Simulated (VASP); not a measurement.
# BAs: single point with r2SCAN+rVV10

BAs, a slab with vacuum:

```xyz
2
Lattice="3.3073 0.0000 0.0000 -1.6537 2.8642 0.0000 0.0000 0.0000 22.7800" Properties=species:S:1:pos:R:3 pbc="T T T"
B     0.0000    1.9095    7.5666
As    1.6537    0.9547    7.5943
```

```json
{"Program": "VASP 6.6.1", "Task": "single point", "Functional": "r2SCAN", "Dispersion": "rVV10", "Potentials or basis": "VASP PAW PBE potentials, release 64 (B, As)", "Cutoff": "460 eV", "k mesh": "12 × 12 × 1", "Occupations": "gaussian, width 0.04 eV", "Spin": "no spin polarisation"}
```

```yaml
Largest_force: 0.029 eV/Å
Band_gap_on_the_k_mesh: 0.93 eV
```

Forces in eV/Å, atoms in the order of the input:
```
B    0.000  0.000  0.029
As   0.000  0.000 -0.029
```

Levels at points of the mesh, in eV from the valence-band top:
```
           k point  band 2  band 3  band 4  band 5  band 6  band 7
(0.00, 0.00, 0.00)   -4.41   -1.50   -1.50    3.94    5.00    5.11
(0.50, 0.00, 0.00)   -8.92   -3.85   -1.15    1.64    3.10    8.11
```

It took 9.4 min on 1 thread of Intel Xeon 8259CL, with other jobs on the host, peak memory 0.66 GiB.

Caveat: the PAW data sets were made with another functional, which shifts forces and pressure a little.
